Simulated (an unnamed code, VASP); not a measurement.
**One calculation of Al3Fe, two programs**

File INCAR:

```
SYSTEM = Al3Fe
PREC     = Accurate       ! precision mode
ENCUT    = 520            ! plane-wave cutoff, eV
EDIFF    = 1E-6           ! SCF threshold, eV
ISMEAR   = 0              ! smearing method
SIGMA    = 0.1            ! smearing width, eV
LREAL    = .False.        ! projectors in reciprocal space
LASPH    = .True.         ! aspherical terms in the spheres
NELM     = 150            ! most SCF steps
ALGO     = Normal         ! electronic algorithm
ISIF     = 2              ! what is computed and relaxed
LWAVE    = .False.        ! write WAVECAR
LCHARG   = .False.        ! write CHGCAR
ISPIN    = 2              ! spin polarisation
MAGMOM   = 0 0 0 4        ! initial moments
LORBIT   = 11             ! projections on sites
LMAXMIX  = 4              ! l up to which the mixer works
GGA      = PE             ! functional
NBANDS   = 20             ! bands
```

Contents of KPOINTS:

```
Automatic mesh
0
Gamma
  6 6 4
  0 0 0
```

File POSCAR:

```
Al3Fe
1.0
    3.4462597900      0.0000000000      0.0000000000
   -1.7231299000      2.9845485300      0.0000000000
    0.0000000000      0.0000000000      6.4800892500
Al Fe
3 1
Direct
    0.0000000000      0.0000000000      0.0000000000
    0.0000000000      0.0000000000      0.7651648700
    0.0000000000      0.0000000000      0.2348351300
    0.0000000000      0.0000000000      0.5000000000
```

Input for the unnamed code:

```yaml
crystal:
  lattice:
    - [3.44625979, 0.0, 0.0]
    - [-1.7231299, 2.98454853, 0.0]
    - [0.0, 0.0, 6.48008925]
  atoms:
    - { symbol: Al, position: [0.0, 0.0, 0.0] }
    - { symbol: Al, position: [0.0, 0.0, 0.76516487] }
    - { symbol: Al, position: [0.0, 0.0, 0.23483513] }
    - { symbol: Fe, position: [0.0, 0.0, 0.5], spin: 4.0 }
basis:
  ecutwfc: 420
kpoints:
  mp_grid: { grid: [6, 6, 4] }
hamiltonian:
  xc: pbe
scf:
  occupations: { method: gaussian, width: 0.1 }
  lower_state_search: "off"
output:
  forces: true
  stress: true
  eigenvalues: true
  populations: true
magnetization:
  spin_polarized: true
```

Alike in both runs: task single point; functional PBE; k mesh 6 × 6 × 4; occupations gaussian, width 0.1 eV; collinear spin.

|  | VASP | unnamed code |
| --- | --- | --- |
| version | VASP 6.6.1 | unnamed code |
| potentials or method | VASP PAW PBE potentials, release 64 (Al, Fe), cutoff 520 eV | scalar-relativistic, plane waves, PAW |
| valence electrons in the cell | 17 | 25 |

The unnamed code gave:

```
gap on the k mesh at the Fermi level (eV)                     : none
rms of the force components (eV/Å)                            : 8.479
net moment per atom (μB)                                      : 0.35
size of the moment on the site where the two differ most (μB) : 1.28
```

Question: Which values does VASP return?

Answer: gap on the k mesh at the Fermi level (eV): none; rms of the force components (eV/Å): 8.688; net moment per atom (μB): 0.35; size of the moment on the site where the two differ most (μB): 1.54.

Site moments also hang on the region over which each program counts them. Atom by atom the forces differ by 0.209 eV/Å (rms over components). A gap of «none» marks a metal or a gap that the smearing closes. VASP's potentials hold 17 valence electrons a cell and the unnamed code's 25, so a difference there can come from the potentials and not from the codes.

Run times:

|  | unnamed code | VASP |
| --- | --- | --- |
| wall time | 13 s | not given |
| run on | 1 thread | 1 core |
| processor | Intel Xeon at 2.5 GHz (Skylake/Cascade Lake) | AMD EPYC 7R13 (Zen 3) |
| launch command | `dft run input.yaml --threads 1 --pin off --max-ram 2560MiB --backend cpu --events-out ev --progress --plain --runs-dir out` | `mpirun -np 1 vasp_std > vasp.out` |

Each run was timed once on a host shared with other jobs, which can slow it. A run may also have computed things that aren't shown. The unnamed code was a development build.
